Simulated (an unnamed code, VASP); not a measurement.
# H6C2O in VASP and in the unnamed code

```
CELL_PARAMETERS angstrom
14.39890 0.00000 0.00000
0.00000 14.50000 0.00000
0.00000 0.00000 15.00000
ATOMIC_POSITIONS crystal
C 0.44277 0.52158 0.51613
C 0.53208 0.47662 0.48378
O 0.61380 0.52444 0.51243
H 0.38182 0.48449 0.49037
H 0.43883 0.59360 0.49387
H 0.43861 0.52060 0.58937
H 0.53461 0.40362 0.50485
H 0.53535 0.47752 0.41062
H 0.61360 0.52525 0.57712
```

Alike in both runs: functional PBE; dispersion D3(BJ); k mesh 1 × 1 × 1; occupations gaussian, width 0.005 eV; no spin polarisation.

The unnamed code relaxed the structure, and its values are those at the end. VASP's run is a single point on that final structure, the one shown.

|  | VASP | unnamed code |
| --- | --- | --- |
| version | VASP 6.6.1 | unnamed code |
| potentials or method | VASP PAW PBE potentials, release 64 (C_h, O_h, H_h) | scalar-relativistic, plane waves, PAW |
| plane-wave cutoff (eV) | 1000 | 420 |
| valence electrons in the cell | 20 | 20 |

```tsv
	VASP	unnamed code	unnamed code less VASP
gap on the k mesh at the Fermi level (eV)	5.55	5.55	-0.006
rms of the force components (eV/Å)	0.005	0.002	-0.0031
```

How long it took:

|  | VASP | unnamed code |
| --- | --- | --- |
| wall time | not given | 35 s |
| run on | 1 core | 4 threads |
| processor | AMD EPYC 9R45 (Zen 5) | AMD EPYC 7R43 (Zen 3) |
| launch command | `mpirun -np 1 vasp_gam > vasp.out` | `dft run input.yaml --threads 4 --pin off --max-ram 11264MiB --backend cpu --events-out ev --progress --plain --runs-dir out` |

Each time is that of a single run on a host shared with other jobs, which can slow it. The unnamed code's time covers its whole relaxation, of 8 steps. The unnamed code was a development build.
